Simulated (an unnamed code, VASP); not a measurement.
**Cd3I2 in VASP and in the unnamed code**

Contents of INCAR:

```
SYSTEM = Cd3I2
PREC = Accurate
ENCUT = 600
EDIFF = 1E-6
ISMEAR = 0
SIGMA = 0.1
LREAL = .False.
LASPH = .True.
NELM = 100
ALGO = Normal
ISIF = 3
LWAVE = .False.
LCHARG = .False.
GGA = PE
IBRION = 2
NSW = 90
EDIFFG = -0.04
```

Contents of KPOINTS:

```
Automatic mesh
0
Gamma
  3 3 4
  0 0 0
```

POSCAR

```
Cd3I2
1.0
    5.7955341825      0.0000000000      0.0000000000
   -2.8977670913      5.0190798306      0.0000000000
    0.0000000000      0.0000000000      6.1108920747
Cd I
3 2
Direct
    0.1250000000      0.2500000000      0.0000000000
    0.1250000000      0.8750000000      0.0000000000
    0.7500000000      0.8750000000      0.0000000000
    0.3333333333      0.6666666667      0.2960493614
    0.3333333333      0.6666666667      0.7039506386
```

Input for the unnamed code:

```yaml
crystal:
  lattice:
    - [5.7955341825, 0.0, 0.0]
    - [-2.8977670913, 5.0190798306, 0.0]
    - [0.0, 0.0, 6.1108920747]
  atoms:
    - { symbol: Cd, position: [0.125, 0.25, 0.0] }
    - { symbol: Cd, position: [0.125, 0.875, 0.0] }
    - { symbol: Cd, position: [0.75, 0.875, 0.0] }
    - { symbol: I, position: [0.3333333333, 0.6666666667, 0.2960493614] }
    - { symbol: I, position: [0.3333333333, 0.6666666667, 0.7039506386] }
basis:
  ecutwfc: 420
kpoints:
  mp_grid: { grid: [3, 3, 4] }
hamiltonian:
  xc: pbe
scf:
  occupations: { method: gaussian, width: 0.1 }
  lower_state_search: "off"
output:
  forces: true
  stress: true
  eigenvalues: true
relax:
  adjacent_minimum: "off"
  f_tol: 0.04
  max_steps: 70
  cell: { stress_tol: 0.4 }
```

Alike in both runs: task relaxation of cell and atoms; functional PBE; k mesh 3 × 3 × 4; occupations gaussian, width 0.1 eV; no spin polarisation.

|  | VASP | unnamed code |
| --- | --- | --- |
| version | VASP 6.6.1 | unnamed code |
| potentials or method | VASP PAW PBE potentials, release 64 (Cd, I) | scalar-relativistic, plane waves, PAW |
| plane-wave cutoff (eV) | 600 | 420 |
| valence electrons in the cell | 50 | 94 |

The unnamed code gave:

- gap on the k mesh at the Fermi level, each at its own relaxed structure (eV): none
- relaxed volume (Å³/atom): 54.90
- relaxed length of the cell vector where the two differ most in proportion (Å): 9.149

**Question.** Estimate VASP's values.

**Answer.** gap on the k mesh at the Fermi level, each at its own relaxed structure (eV): none; relaxed volume (Å³/atom): 53.96; relaxed length of the cell vector where the two differ most in proportion (Å): 9.018.

A gap of «none» marks a metal or a gap that the smearing closes. VASP's potentials hold 50 valence electrons a cell and the unnamed code's 94, so a difference there can come from the potentials and not from the codes.

The k mesh is coarse, so the values compare programs but aren't converged. Spin-orbit coupling is off throughout. Noted on VASP's run: the volume moved by over 15 %.

Run times:

- unnamed code: 105 s of wall time on 1 thread of an Intel Xeon 6975P-C (Granite Rapids), started by `dft run input.yaml --threads 1 --pin off --max-ram 2560MiB --backend cpu --events-out ev --progress --plain --runs-dir out`.

Each time is that of a single run on a shared host, so it is rough. The unnamed code's time covers its whole relaxation, of 20 steps. The unnamed code was a development build.
